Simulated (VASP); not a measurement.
Set up this calculation in VASP 6.6.1, as the native input.

| Item | Value |
| --- | --- |
| Task | relaxation of cell and atoms |
| Functional | PBE |
| Potentials or basis | VASP PAW PBE potentials, release 64 (Si, B, N) |
| Cutoff | 600 eV |
| k mesh | 4 × 6 × 4 |
| Occupations | gaussian, width 0.1 eV |
| Spin | no spin polarisation |
| Dipole correction | no |
| Further INCAR settings | ALGO = Normal; EDIFF = 1e-07; IBRION = 2; EDIFFG = -0.04; NSW = 90; ISIF = 3 |

The structure of Si2BN lies in POSCAR:

```
Si2BN
1.0
    3.8169318689      0.0000000000      0.0000000000
    0.0000000000      3.5902827588      0.0000000000
   -0.1268378405      0.0000000000      6.1033577770
Si B N
4 2 2
Direct
    0.4020168781      0.0000000000      0.7525848414
    0.4322874469      0.0000000000      0.2601307002
    0.8796813201      0.5000000000      0.4976531356
    0.8731252442      0.5000000000      0.0007939968
    0.1008775617      0.0000000000      0.0005257267
    0.1014193001      0.0000000000      0.4957563705
    0.6051254498      0.5000000000      0.7461397089
    0.6054667992      0.5000000000      0.2464155199
```

These files were run (other wordings do the same):

INCAR

```
ALGO = Normal
EDIFF = 1E-7
EDIFFG = -0.04
ENCUT = 600
GGA = PE
IBRION = 2
ISIF = 3
ISMEAR = 0
LASPH = T
LCHARG = F
LREAL = F
LWAVE = F
NELM = 100
NSW = 90
PREC = Accurate
SIGMA = 0.1
```

KPOINTS

```
k-points
0
Gamma
  4 6 4
```

Potentials or basis: VASP PAW PBE potentials, release 64 (Si, B, N).

Command:

```sh
$ cat potpaw_PBE.64/Si/POTCAR potpaw_PBE.64/B/POTCAR potpaw_PBE.64/N/POTCAR > POTCAR
$ mpirun -np 1 vasp_std > vasp.out
```

It gave:

```yaml
Relaxed_volume: 11.10 Å³/atom
Relaxed_cell: a = 4.325 Å, b = 3.207 Å, c = 6.404 Å, α = 90.00°, β = 90.02°, γ = 90.00°
Space_group_after_relaxing_to_0.05_Å: P-4m2 (No. 115)
Energy_gained_by_relaxing: 205.5 meV/atom
Ionic_steps: 14
Pressure_after_relaxing: -0.1 GPa
Largest_force_after_relaxing: 0.025 eV/Å
Band_gap_on_the_k_mesh: zero (band 16 reaches 8.07 eV, above the bottom of band 17 at 7.89 eV)
```

Caveat: the k points lie up to 0.36 Å⁻¹ apart in the final cell.

It took 13 min on 1 thread of Intel Xeon 6975P-C, on a shared host, peak memory 0.25 GiB.
